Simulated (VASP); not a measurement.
# SnP4 (F-43m) in VASP: single point with PBE

Aim: the single point of SnP4 with PBE.

All numbers are computed with VASP 6.6.1; they aren't measurements. Logs are shortened: lines on timing, memory, paths and dates and some standing lists are left out, and cuts for length are marked.

## Step 1: The cell of the first run

Symmetry: F-43m, No. 216, cubic system. The conventional cell has a = 7.548 Å, b = 7.548 Å, c = 7.548 Å, α = 90.00°, β = 90.00°, γ = 90.00°. Sn (site symmetry -43m) has 12 P at 3.10 Å within 4.1 Å. Within 3.2 Å of P (site symmetry 3m) lie 6 P at 2.38 to 2.96 Å and 3 Sn at 3.10 Å.

The cell was generated, and may not be a known phase.

## Step 2: Single point, PBE

The input, INCAR:

```
PREC     = Accurate       # precision mode
ENCUT    = 500            # plane-wave cutoff, eV
EDIFF    = 1E-6           # SCF threshold, eV
ISMEAR   = 0              # smearing method
SIGMA    = 0.2            # smearing width, eV
LREAL    = False          # projectors in reciprocal space
LASPH    = True           # aspherical terms in the spheres
NELM     = 120            # most SCF steps
ALGO     = Normal         # electronic algorithm
ISIF     = 2              # what is computed and relaxed
LWAVE    = False          # write WAVECAR
LCHARG   = True           # write CHGCAR
GGA      = PE             # functional
LELF     = True           # ELF
LVHAR    = True         
NBANDS   = 25             # bands
GGA_COMPAT= False
```

The input, KPOINTS:

```
Automatic mesh
0
Gamma
  4 4 4
```

The input, POSCAR:

```
SnP4
1.0
    0.0000000000      3.7742032956      3.7742032956
    3.7742032956      0.0000000000      3.7742032956
    3.7742032956      3.7742032956      0.0000000000
Sn P
1 4
Direct
    0.2500000000      0.2500000000      0.2500000000
    0.6113898113      0.6113898113      0.6113898113
    0.6113898113      0.6113898113      0.1658305660
    0.6113898113      0.1658305660      0.6113898113
    0.1658305660      0.6113898113      0.6113898113
```

Potentials or basis: VASP PAW PBE potentials, release 64 (Sn_d, P).

The run is started by

```
> cat potpaw_PBE.64/Sn_d/POTCAR potpaw_PBE.64/P/POTCAR > POTCAR
> mpirun -np 1 vasp_std > vasp.out
```

OUTCAR:

```text
PREC = Accurate
   ENCUT = 500
   EDIFF = 1E-6
   ISMEAR = 0
   LREAL = False
   LASPH = True
   NELM = 120
   ISIF = 2
   GGA = PE

 ion  position               nearest neighbor table
   1  0.250  0.250  0.250-   3 3.10   4 3.10   5 3.10   2 3.10   2 3.10   2 3.10   4 3.10   3 3.10
                             5 3.10   5 3.10   3 3.10   4 3.10
   2  0.611  0.611  0.611-   3 2.38   4 2.38   5 2.38   1 3.10   1 3.10   1 3.10
   3  0.611  0.611  0.166-   2 2.38   4 2.38   5 2.38   1 3.10   1 3.10   1 3.10
   4  0.611  0.166  0.611-   2 2.38   3 2.38   5 2.38   1 3.10   1 3.10   1 3.10
   5  0.166  0.611  0.611-   2 2.38   3 2.38   4 2.38   1 3.10   1 3.10   1 3.10

  LATTYP: Found a face centered cubic cell.
 ALAT       =     7.5484065912

  Lattice vectors:

 A1 = (   0.0000000000,   3.7742032956,   3.7742032956)
 A2 = (   3.7742032956,   0.0000000000,   3.7742032956)
 A3 = (   3.7742032956,   3.7742032956,   0.0000000000)

Analysis of symmetry for initial positions (statically):
=====================================================================
 Subroutine PRICEL returns:
 Original cell was already a primitive cell.

 Routine SETGRP: Setting up the symmetry group for a
 face centered cubic supercell.

 Subroutine GETGRP returns: Found 24 space group operations
 (whereof 24 operations were pure point group operations)
 out of a pool of 48 trial point group operations.

The static configuration has the point symmetry T_d .

Analysis of symmetry for dynamics (positions and initial velocities):
=====================================================================
 Subroutine PRICEL returns:
 Original cell was already a primitive cell.

 Routine SETGRP: Setting up the symmetry group for a
 face centered cubic supercell.

 Subroutine GETGRP returns: Found 24 space group operations
 (whereof 24 operations were pure point group operations)
 out of a pool of 48 trial point group operations.

The dynamic configuration has the point symmetry T_d .

 Subroutine INISYM returns: Found 24 space group operations
 (whereof 24 operations are pure point group operations),
 and found     1 'primitive' translations

----------------------------------------------------------------------------------------

                                     Primitive cell

  volume of cell :     107.5241

  direct lattice vectors                    reciprocal lattice vectors
     0.000000000  3.774203296  3.774203296    -0.132478290  0.132478290  0.132478290
[... 76 lines left out ...]
   LREAL  =      F    real-space projection
   EDIFFG = 0.1E-04   stopping-criterion for IOM
   NSW    =      0    number of steps for IOM
   IBRION =     -1    ionic relax: 0-MD 1-quasi-New 2-CG
   NFREE  =      0    steps in history (QN), initial steepest desc. (CG)
   ISIF   =      2    stress and relaxation
   ISYM   =      2    0-nonsym 1-usesym 2-fastsym
   POTIM  = 0.5000    time-step for ionic-motion
   TEBEG  =    0.0;   TEEND  =   0.0 temperature during run
   PSTRESS=    0.0 pullay stress
   NELECT =      34.0000    total number of electrons
   NUPDOWN=      -1.0000    fix difference up-down
   EMIN   =  10.00;   EMAX   =-10.00  energy-range for DOS
   EFERMI =   0.00;   METHOD = LEGACY
   ISMEAR =     0;   SIGMA  =   0.20  broadening in eV -4-tet -1-fermi 0-gaus
   EFERMI_NEDOS =   21; number of points for ismear=-14 and -15
   IALGO  =     38    algorithm
   IMIX   =      4    mixing-type and parameters
     AMIX     =   0.40;   BMIX     =  1.00
     AMIX_MAG =   1.60;   BMIX_MAG =  1.00
  volume/ion in A,a.u.               =      21.50       145.12
  Fermi-wavevector in a.u.,A,eV,Ry     =   1.115319  2.107648 16.924790  1.243937
  Thomas-Fermi vector in A             =   2.251923
   LORBIT       =      0    0 simple, 1 ext, 2 COOP (PROOUT), +10 PAW based schemes
   GGA     = PE    functional components
   LHFCALC =     F    Hartree Fock is set to
   AEXX    =    0.0000 exact exchange contribution
   IVDW    =     0    specifies the selected vdW correction
   LEPSILON=     F    determine dielectric tensor
   LRPA    =     F    only Hartree local field effects (RPA)
 non-spin polarized calculation
 Gauss-broadening in eV      SIGMA  =   0.20
  energy-cutoff  :      500.00
  volume of cell :      107.52
 maximum number of plane-waves:      2764
 NGX is ok and might be reduce to    40

 number of electron      34.0000002 magnetization

 Free energy of the ion-electron system (eV)
  ---------------------------------------------------
  ext. energy  EPLUGINS =         0.00000000
  ---------------------------------------------------
  free energy    TOTEN  =       -23.41389411 eV

  energy without entropy =      -23.37216145  energy(sigma->0) =      -23.39302778

 E-fermi :   6.4783     XC(G=0):  -9.6645

 val. band max:        6.0212056385   @ k =   0.5000   0.2500   0.0000
 cond. band min:       6.5535781743   @ k =   0.5000   0.5000   0.0000
 fundamental gap:      0.5323725359
 Fermi energy:         6.4782709643

 k-point     1 :       0.0000    0.0000    0.0000
  band No.  band energies     occupation
      1     -15.3968      2.00000
      2     -15.3968      2.00000
      3     -15.3968      2.00000
      4     -15.3894      2.00000
      5     -15.3894      2.00000
      6      -8.7844      2.00000
[... 213 lines left out ...]
     24      10.3517      0.00000
     25      11.0454      0.00000

------------------------ aborting loop because EDIFF is reached ----------------------------------------

  FORCE on cell =-STRESS in cart. coord.  units (eV):
  Direction    XX          YY          ZZ          XY          YZ          ZX
  --------------------------------------------------------------------------------------
  -------------------------------------------------------------------------------------
  Total       -0.1105837     -0.1105837     -0.1105837     -0.0000000      0.0000000      0.0000000
  in kB       -1.6477673     -1.6477673     -1.6477673     -0.0000000      0.0000000      0.0000000
  external PRESSURE =      -1.6477673 kB  Pullay stress =       0.0000000 kB

 VOLUME and BASIS-vectors are now :
 -----------------------------------------------------------------------------
  energy-cutoff  :      500.00
  volume of cell :      107.52
      direct lattice vectors                 reciprocal lattice vectors
     0.000000000  3.774203296  3.774203296    -0.132478290  0.132478290  0.132478290
     3.774203296  0.000000000  3.774203296     0.132478290 -0.132478290  0.132478290
     3.774203296  3.774203296  0.000000000     0.132478290  0.132478290 -0.132478290

 POSITION                                       TOTAL-FORCE (eV/Angst)
 -----------------------------------------------------------------------------------
      1.88710      1.88710      1.88710        -0.000000     -0.000000     -0.000000
      4.61502      4.61502      4.61502        -0.049405     -0.049405     -0.049405
      2.93339      2.93339      4.61502         0.049405      0.049405     -0.049405
      2.93339      4.61502      2.93339         0.049405     -0.049405      0.049405
      4.61502      2.93339      2.93339        -0.049405      0.049405      0.049405
 -----------------------------------------------------------------------------------
    total drift:                                0.000000      0.000000      0.000000

  FREE ENERGIE OF THE ION-ELECTRON SYSTEM (eV)
  ---------------------------------------------------
  free  energy   TOTEN  =       -23.4138941124 eV

  energy  without entropy=      -23.3721614490  energy(sigma->0) =      -23.39302778
```

Wall time 53 s (1 thread of Intel Xeon (Emerald Rapids), shared host); peak memory 0.24 GiB.

Results:

- Free energy: -23.4139 eV
- Pressure: -0.2 GPa
- Largest force: 0.086 eV/Å
- Band gap on the k mesh: zero (bands 17 and 18 overlap by 1.66 eV)

Forces on the atoms (eV/Å):
```
Sn   0.000  0.000  0.000
P   -0.049 -0.049 -0.049
P    0.049  0.049 -0.049
P    0.049 -0.049  0.049
P   -0.049  0.049  0.049
```

Caveat: the k points lie up to 0.36 Å⁻¹ apart, too coarse for converged energies and pressures of a metal; spin-orbit coupling is left out, which moves the levels of the heavy elements.

The gap in the log of VASP goes by the Fermi energy; the results here count the filled bands.